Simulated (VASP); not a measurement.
# Si6N in VASP: notebook

Si6N is run at these levels: PBE; tasks: single point.

Everything below comes from runs of VASP 6.6.1. Logs are shortened: lines on timing, memory, paths and dates and some standing lists are left out, and cuts for length are marked.

**1. The cell of the first run**

The cell holds a slab with vacuum, 7 atoms: a = 3.851 Å, b = 3.851 Å, c = 22.532 Å, α = 90.00°, β = 90.00°, γ = 120.00°.

**2. Single point, PBE, collinear spin, ferromagnetic start**

File INCAR:

```
PREC = Accurate ; ENCUT = 520
EDIFF = 1E-6 ; ISMEAR = 0
SIGMA = 0.05 ; LREAL = F
LASPH = T ; NELM = 150
ALGO = Normal ; ISIF = 2
LWAVE = F ; LCHARG = F
ISPIN = 2 ; MAGMOM = 0 0 0 0 0 0 3
LORBIT = 11 ; LDIPOL = T
IDIPOL = 3 ; DIPOL = 0.5 0.5 0.361
GGA = PE ; NBANDS = 28
KPAR = 2
```

File KPOINTS:

```
Automatic mesh
0
Gamma
  9 9 1
```

File POSCAR:

```
Si6N
1.0
    3.8510822306      0.0000000000      0.0000000000
   -1.9255411153      3.3351350437      0.0000000000
    0.0000000000      0.0000000000     22.5320434164
Si N
6 1
Direct
    0.6666666667      0.3333333334      0.1775249553
    0.3333333333      0.6666666666      0.2130781056
    0.3333333333      0.6666666666      0.3187611699
    0.6666666667      0.3333333334      0.3526876073
    0.6666666667      0.3333333334      0.4598253220
    0.3333333333      0.6666666666      0.4896157536
    0.3333333333      1.1666666666      0.5171101678
```

Potentials or basis: VASP PAW PBE potentials, release 64 (Si, N).

The run is started by

```
> cat potpaw_PBE.64/Si/POTCAR potpaw_PBE.64/N/POTCAR > POTCAR
> mpirun -np 2 vasp_std > vasp.out
```

OUTCAR:

```text
PREC = Accurate
   ENCUT = 520
   EDIFF = 1E-6
   ISMEAR = 0
   LREAL = F
   LASPH = T
   NELM = 150
   ISIF = 2
   ISPIN = 2
   LORBIT = 11
   GGA = PE

 ion  position               nearest neighbor table
   1  0.667  0.333  0.178-   2 2.36   2 2.36   2 2.36
   2  0.333  0.667  0.213-   1 2.36   1 2.36   1 2.36   3 2.38
   3  0.333  0.667  0.319-   4 2.35   4 2.35   4 2.35   2 2.38
   4  0.667  0.333  0.353-   3 2.35   3 2.35   3 2.35   5 2.41
   5  0.667  0.333  0.460-   7 1.70   6 2.32   6 2.32   6 2.32   4 2.41
   6  0.333  0.667  0.490-   7 2.02   7 2.02   5 2.32   5 2.32   5 2.32
   7  0.333  0.167  0.517-   5 1.70   6 2.02   6 2.02

  LATTYP: Found a hexagonal cell.
 ALAT       =     3.8510822306
 C/A-ratio  =     5.8508341467

  Lattice vectors:

 A1 = (   3.8510822306,   0.0000000000,   0.0000000000)
 A2 = (  -1.9255411153,   3.3351350437,   0.0000000000)
 A3 = (   0.0000000000,   0.0000000000,  22.5320434164)

Analysis of symmetry for initial positions (statically):
=====================================================================
 Subroutine PRICEL returns:
 Original cell was already a primitive cell.

 Routine SETGRP: Setting up the symmetry group for a
 hexagonal supercell.

 Subroutine GETGRP returns: Found  2 space group operations
 (whereof  2 operations were pure point group operations)
 out of a pool of 24 trial point group operations.

The static configuration has the point symmetry C_1h.

Analysis of symmetry for dynamics (positions and initial velocities):
=====================================================================
 Subroutine PRICEL returns:
 Original cell was already a primitive cell.

 Routine SETGRP: Setting up the symmetry group for a
 hexagonal supercell.

 Subroutine GETGRP returns: Found  2 space group operations
 (whereof  2 operations were pure point group operations)
 out of a pool of 24 trial point group operations.

The dynamic configuration has the point symmetry C_1h.

Analysis of structural, dynamic, and magnetic symmetry:
=====================================================================
 Subroutine PRICEL returns:
 Original cell was already a primitive cell.

 Routine SETGRP: Setting up the symmetry group for a
 hexagonal supercell.

 Subroutine GETGRP returns: Found  2 space group operations
 (whereof  2 operations were pure point group operations)
 out of a pool of 24 trial point group operations.

The overall configuration has the point symmetry C_1h.

 Subroutine INISYM returns: Found  2 space group operations
 (whereof  2 operations are pure point group operations),
 and found     1 'primitive' translations

----------------------------------------------------------------------------------------

                                     Primitive cell

  volume of cell :     289.3988

  direct lattice vectors                    reciprocal lattice vectors
     3.851082231  0.000000000  0.000000000     0.259667268  0.149918967  0.000000000
    -1.925541115  3.335135044  0.000000000     0.000000000  0.299837934  0.000000000
     0.000000000  0.000000000 22.532043416     0.000000000  0.000000000  0.044381239

  length of vectors
     3.851082231  3.851082231 22.532043416     0.299837934  0.299837934  0.044381239

  position of ions in fractional coordinates (direct lattice)
     0.666666667  0.333333333  0.177524955
     0.333333333  0.666666667  0.213078106
     0.333333333  0.666666667  0.318761170
     0.666666667  0.333333333  0.352687607
     0.666666667  0.333333333  0.459825322
     0.333333333  0.666666667  0.489615754
     0.333333333  0.166666667  0.517110168

  ion indices of the primitive-cell ions
   primitive index   ion index
                 1           1
                 2           2
                 3           3
                 4           4
                 5           5
                 6           6
                 7           7

----------------------------------------------------------------------------------------

 KPOINTS: Automatic mesh

Automatic generation of k-mesh.
 Grid dimensions read from file:
 generate k-points for:    9    9    1

 Generating k-lattice:

  Cartesian coordinates                     Fractional coordinates (reciprocal lattice)
     0.028851919  0.016657663  0.000000000     0.111111111 -0.000000000  0.000000000
     0.000000000  0.033315326  0.000000000     0.000000000  0.111111111  0.000000000
     0.000000000  0.000000000  0.044381239     0.000000000  0.000000000  1.000000000

  Length of vectors
     0.033315326  0.033315326  0.044381239

  Shift w.r.t. Gamma in fractional coordinates (k-lattice)
     0.000000000  0.000000000  0.000000000

 Subroutine IBZKPT returns following result:
 ===========================================

 Found     25 irreducible k-points:

 Following reciprocal coordinates:
            Coordinates               Weight
  0.000000  0.000000  0.000000      1.000000
  0.111111  0.000000  0.000000      2.000000
  0.000000  0.111111  0.000000      4.000000
  0.222222 -0.000000  0.000000      2.000000
  0.000000  0.222222  0.000000      4.000000
  0.333333  0.000000  0.000000      2.000000
[... 16 lines left out ...]
 -0.222222 -0.444444  0.000000      4.000000
  0.444444  0.333333  0.000000      4.000000
   k-points           NKPTS =     25   k-points in BZ     NKDIM =     25   number of bands    NBANDS=     28
   number of dos      NEDOS =    301   number of ions     NIONS =      7
   total plane-waves  NPLWV = 151200
   dimension x,y,z NGX =    30 NGY =   30 NGZ =  168
   dimension x,y,z NGXF=    60 NGYF=   60 NGZF=  336
   ions per type =               6   1
   NGX,Y,Z   is equivalent  to a cutoff of  12.95, 12.95, 12.40 a.u.
   NGXF,Y,Z  is equivalent  to a cutoff of  25.90, 25.90, 24.79 a.u.
 SYSTEM =  unknown system
   PREC   = accura    normal or accurate (medium, high low for compatibility)
   ISTART =      0    job   : 0-new  1-cont  2-samecut
   ICHARG =      2    charge: 1-file 2-atom 10-const
   ISPIN  =      2    spin polarized calculation?
   LNONCOLLINEAR =      F non collinear calculations
   LSORBIT =      F    spin-orbit coupling
   LASPH  =      T    aspherical Exc in radial PAW
   ENCUT  =  520.0 eV  38.22 Ry    6.18 a.u.   7.16  7.16 41.89*2*pi/ulx,y,z
   NELM   =    150;   NELMIN=  2; NELMDL= -5     # of ELM steps
   EDIFF  = 0.1E-05   stopping-criterion for ELM
   LREAL  =      F    real-space projection
   EDIFFG = 0.1E-04   stopping-criterion for IOM
   NSW    =      0    number of steps for IOM
   IBRION =     -1    ionic relax: 0-MD 1-quasi-New 2-CG
   NFREE  =      0    steps in history (QN), initial steepest desc. (CG)
   ISIF   =      2    stress and relaxation
   ISYM   =      2    0-nonsym 1-usesym 2-fastsym
   POTIM  = 0.5000    time-step for ionic-motion
   TEBEG  =    0.0;   TEEND  =   0.0 temperature during run
   PSTRESS=    0.0 pullay stress
   NELECT =      29.0000    total number of electrons
   NUPDOWN=      -1.0000    fix difference up-down
   EMIN   =  10.00;   EMAX   =-10.00  energy-range for DOS
   EFERMI =   0.00;   METHOD = LEGACY
   ISMEAR =     0;   SIGMA  =   0.05  broadening in eV -4-tet -1-fermi 0-gaus
   EFERMI_NEDOS =   21; number of points for ismear=-14 and -15
   IALGO  =     38    algorithm
   IMIX   =      4    mixing-type and parameters
     AMIX     =   0.40;   BMIX     =  1.00
     AMIX_MAG =   1.60;   BMIX_MAG =  1.00
  volume/ion in A,a.u.               =      41.34       278.99
  Fermi-wavevector in a.u.,A,eV,Ry     =   0.760400  1.436947  7.866992  0.578208
  Thomas-Fermi vector in A             =   1.859409
   LORBIT       =     11    0 simple, 1 ext, 2 COOP (PROOUT), +10 PAW based schemes
   GGA     = PE    functional components
   LHFCALC =     F    Hartree Fock is set to
   AEXX    =    0.0000 exact exchange contribution
   IVDW    =     0    specifies the selected vdW correction
   LEPSILON=     F    determine dielectric tensor
   LRPA    =     F    only Hartree local field effects (RPA)
 spin polarized calculation
 Gauss-broadening in eV      SIGMA  =   0.05
  energy-cutoff  :      520.00
  volume of cell :      289.40
 maximum number of plane-waves:      7845
 NGX is ok and might be reduce to    30

 dipolmoment           0.000000      0.000000     -0.002381 electrons x Angstroem

 number of electron      29.0000000 magnetization       0.3473943

 number of electron      29.0000000 magnetization      -0.8900732

 dipolmoment           0.000000      0.000000      0.042919 electrons x Angstroem

 Free energy of the ion-electron system (eV)
  ---------------------------------------------------
  ext. energy  EPLUGINS =         0.00000000
  ---------------------------------------------------
  free energy    TOTEN  =       -37.28864851 eV

  energy without entropy =      -37.28575409  energy(sigma->0) =      -37.28720130

 E-fermi :  -0.2460     XC(G=0):  -4.7444

 val. band max:       -0.2551694377   @ k =   0.3333   0.2222   0.0000
 cond. band min:      -0.2438894521   @ k =   0.1111   0.0000   0.0000
 fundamental gap:      0.0112799856
 Fermi energy:        -0.2459662370

 spin component 1

 k-point     1 :       0.0000    0.0000    0.0000
  band No.  band energies     occupation
      1     -16.7470      1.00000
      2     -11.8211      1.00000
      3     -10.5723      1.00000
      4      -8.6789      1.00000
      5      -6.0843      1.00000
      6      -5.5045      1.00000
[... 18 lines left out ...]
     25       4.2347      0.00000
     26       4.5040      0.00000

 k-point     2 :       0.1111    0.0000    0.0000
  band No.  band energies     occupation
      1     -16.6941      1.00000
      2     -11.6820      1.00000
      3     -10.4349      1.00000
      4      -8.6269      1.00000
      5      -6.1594      1.00000
      6      -5.5261      1.00000
[... 630 lines left out ...]
 k-point    24 :       0.4444    0.3333    0.0000
  band No.  band energies     occupation
      1     -16.0595      1.00000
      2      -9.8015      1.00000
      3      -9.3347      1.00000
      4      -8.5159      1.00000
      5      -7.6402      1.00000
      6      -7.0654      1.00000
[... 18 lines left out ...]
     25       6.1543      0.00000
     26       6.4684      0.00000

 [... further k-points ...]

 spin component 2

 k-point     1 :       0.0000    0.0000    0.0000
  band No.  band energies     occupation
      1     -16.7828      1.00000
      2     -11.9235      1.00000
      3     -10.7375      1.00000
      4      -8.7390      1.00000
      5      -6.1106      1.00000
      6      -5.7408      1.00000
[... 18 lines left out ...]
     25       3.9335      0.00000
     26       4.4446      0.00000

 k-point     2 :       0.1111    0.0000    0.0000
  band No.  band energies     occupation
      1     -16.7300      1.00000
      2     -11.7843      1.00000
      3     -10.6002      1.00000
      4      -8.6873      1.00000
      5      -6.1855      1.00000
      6      -5.7438      1.00000
[... 630 lines left out ...]
 k-point    24 :       0.4444    0.3333    0.0000
  band No.  band energies     occupation
      1     -16.0987      1.00000
      2      -9.8461      1.00000
      3      -9.4232      1.00000
      4      -8.6000      1.00000
      5      -7.8848      1.00000
      6      -7.1378      1.00000
[... 18 lines left out ...]
     25       6.0099      0.00000
     26       6.2378      0.00000

 [... further k-points ...]

 [bands above 26 left out]

------------------------ aborting loop because EDIFF is reached ----------------------------------------

 vacuum level on the upper side and lower side of the slab       (xc-potential included)         0.296        -0.294

  FORCE on cell =-STRESS in cart. coord.  units (eV):
  Direction    XX          YY          ZZ          XY          YZ          ZX
  --------------------------------------------------------------------------------------
  -------------------------------------------------------------------------------------
  Total        2.7845075     -1.2642947      0.8441731      3.5063656     -0.5432609     -0.9409554
  in kB       15.4156621     -6.9994208      4.6735327     19.4120313     -3.0076152     -5.2093416
  external PRESSURE =       4.3632580 kB  Pullay stress =       0.0000000 kB

 VOLUME and BASIS-vectors are now :
 -----------------------------------------------------------------------------
  energy-cutoff  :      520.00
  volume of cell :      289.40
      direct lattice vectors                 reciprocal lattice vectors
     3.851082231  0.000000000  0.000000000     0.259667268  0.149918967  0.000000000
    -1.925541115  3.335135044  0.000000000     0.000000000  0.299837934  0.000000000
     0.000000000  0.000000000 22.532043416     0.000000000  0.000000000  0.044381239

 POSITION                                       TOTAL-FORCE (eV/Angst)
 -----------------------------------------------------------------------------------
      1.92554      1.11171      4.00000         0.048048      0.027740      0.448906
     -0.00000      2.22342      4.80109        -0.062289     -0.035963     -0.622446
     -0.00000      2.22342      7.18234         0.000779      0.000450     -0.020606
      1.92554      1.11171      7.94677        -0.248972     -0.143744      0.329328
      1.92554      1.11171     10.36080         2.144616      1.238195     -1.595785
     -0.00000      2.22342     11.03204        -1.370478     -0.791246      1.441368
      0.96277      0.55586     11.65155        -0.511703     -0.295432      0.019234
 -----------------------------------------------------------------------------------
    total drift:                                0.000013      0.000008     -0.000098

  FREE ENERGIE OF THE ION-ELECTRON SYSTEM (eV)
  ---------------------------------------------------
  free  energy   TOTEN  =       -37.2886485054 eV

  energy  without entropy=      -37.2857540949  energy(sigma->0) =      -37.28720130

 vacuum level on the upper side and lower side of the slab         5.073         4.467

 total charge

# of ion       s       p       d       tot
------------------------------------------
    1        0.795   0.845   0.000   1.640
    2        0.756   0.912   0.000   1.667
    3        0.763   0.914   0.000   1.677
    4        0.762   0.916   0.000   1.678
    5        0.760   0.953   0.000   1.712
    6        0.792   0.785   0.000   1.577
    7        1.289   2.378   0.000   3.667
--------------------------------------------------
tot          5.916   7.703   0.000  13.619

 magnetization (x)

# of ion       s       p       d       tot
------------------------------------------
    1       -0.034  -0.168   0.000  -0.201
    2       -0.004  -0.014   0.000  -0.018
    3       -0.009  -0.037   0.000  -0.046
    4       -0.002  -0.011   0.000  -0.013
    5       -0.002  -0.010   0.000  -0.012
    6       -0.002  -0.004   0.000  -0.007
    7       -0.001  -0.027   0.000  -0.028
--------------------------------------------------
tot         -0.054  -0.272   0.000  -0.325
```

It took 5.2 min on 2 MPI ranks of AMD EPYC 9R14 (Zen 4), shared host; peak memory 0.65 GiB.

What came out:

* Free energy: -37.2886 eV
* Largest force: 2.946 eV/Å
* Net moment: -0.89 μB per cell
* Site moments: Si -0.20, -0.02, -0.05, -0.01 (each value once); N -0.03 μB
* Valence electrons inside the program's atomic spheres: Si 1.64, 1.67, 1.68, 1.71, 1.58 (each value once); N 3.67

Forces on the atoms (eV/Å):
```
Si   0.048  0.028  0.449
Si  -0.062 -0.036 -0.622
Si   0.001  0.000 -0.021
Si  -0.249 -0.144  0.329
Si   2.145  1.238 -1.596
Si  -1.370 -0.791  1.441
N   -0.512 -0.295  0.019
```

Levels at points of the mesh, in eV from the Fermi level:
Spin up:
```
           k point  band 11  band 12  band 13  band 14  band 15  band 16  band 17  band 18
(0.00, 0.00, 0.00)    -1.13    -0.38    -0.20    -0.03     0.29     1.07     1.47     2.01
```
Spin down:
```
           k point  band 13  band 14  band 15  band 16  band 17  band 18
(0.00, 0.00, 0.00)    -0.34    -0.33    -0.08     1.03     1.34     1.92
```

Caveat: a moment this small can come from the mesh or the smearing.

**3. Single point, PBE, collinear spin, ferromagnetic start**

File INCAR:

```
SYSTEM = Si6N
PREC = Accurate
ENCUT = 520
EDIFF = 1E-6
ISMEAR = 0
SIGMA = 0.05
LREAL = .FALSE.
LASPH = .TRUE.
NELM = 150
ALGO = Normal
ISIF = 2
LWAVE = .FALSE.
LCHARG = .TRUE.
ISPIN = 2
MAGMOM = 0 0 0 0 0 0 3
LORBIT = 11
LDIPOL = .TRUE.
IDIPOL = 3
DIPOL = 0.5 0.5 0.364
GGA = PE
LVHAR = .TRUE.
LVACPOTAV = .TRUE.
NBANDS = 28
KPAR = 2
```

File KPOINTS:

```
Automatic mesh
0
G
  9 9 1
  0 0 0
```

File POSCAR:

```
Si6N
1.0
    3.8510822306      0.0000000000      0.0000000000
   -1.9255411153      3.3351350437      0.0000000000
    0.0000000000      0.0000000000     22.5320434164
Si N
6 1
Direct
    0.6666666667      0.3333333333      0.1775249553
    0.3333333334      0.6666666667      0.2130781056
    0.3333333334      0.6666666667      0.3187611699
    0.6666666667      0.3333333333      0.3526876073
    0.6666666667      0.3333333333      0.4598253220
    0.3333333334      0.6666666667      0.4896157536
    0.5000000000      1.0000000000      0.5398226141
```

Potentials or basis: VASP PAW PBE potentials, release 64 (Si, N).

The run is started by

```
> cat potpaw_PBE.64/Si/POTCAR potpaw_PBE.64/N/POTCAR > POTCAR
> mpirun -np 2 vasp_std > vasp.out
```

Wall time 5.6 min (2 MPI ranks of AMD EPYC 9R14 (Zen 4), shared host); peak memory 0.65 GiB.

Results (log left out):

| Item | Value |
| --- | --- |
| Free energy | -36.7392 eV |
| Largest force | 3.912 eV/Å |
| Net moment | -0.89 μB per cell |
| Site moments | Si -0.20, -0.02, -0.04, -0.01, -0.00 (each value once); N -0.04 μB |
| Valence electrons inside the program's atomic spheres | Si 1.64, 1.67, 1.68, 1.79 (each value once); N 3.63 |

Forces in eV/Å, atoms in the order of the input:
```
Si   0.000 -0.002  0.437
Si   0.000 -0.062 -0.623
Si   0.000  0.021  0.005
Si   0.000 -0.413  0.301
Si   0.000  0.365  1.243
Si   0.000 -3.644 -1.425
N    0.000  3.735  0.061
```

Levels at points of the mesh, in eV from the Fermi level:
Spin up:
| k point | band 11 | band 12 | band 13 | band 14 | band 15 | band 16 | band 17 | band 18 |
| --- | --- | --- | --- | --- | --- | --- | --- | --- |
| (0.00, 0.00, 0.00) | -1.11 | -0.66 | -0.17 | -0.07 | 0.16 | 1.19 | 1.51 | 2.33 |
Spin down:
| k point | band 12 | band 13 | band 14 | band 15 | band 16 | band 17 | band 18 | band 19 |
| --- | --- | --- | --- | --- | --- | --- | --- | --- |
| (0.00, 0.00, 0.00) | -0.73 | -0.44 | -0.27 | -0.17 | 1.07 | 1.37 | 2.27 | 2.53 |

Caveat: a moment this small can come from the mesh or the smearing.
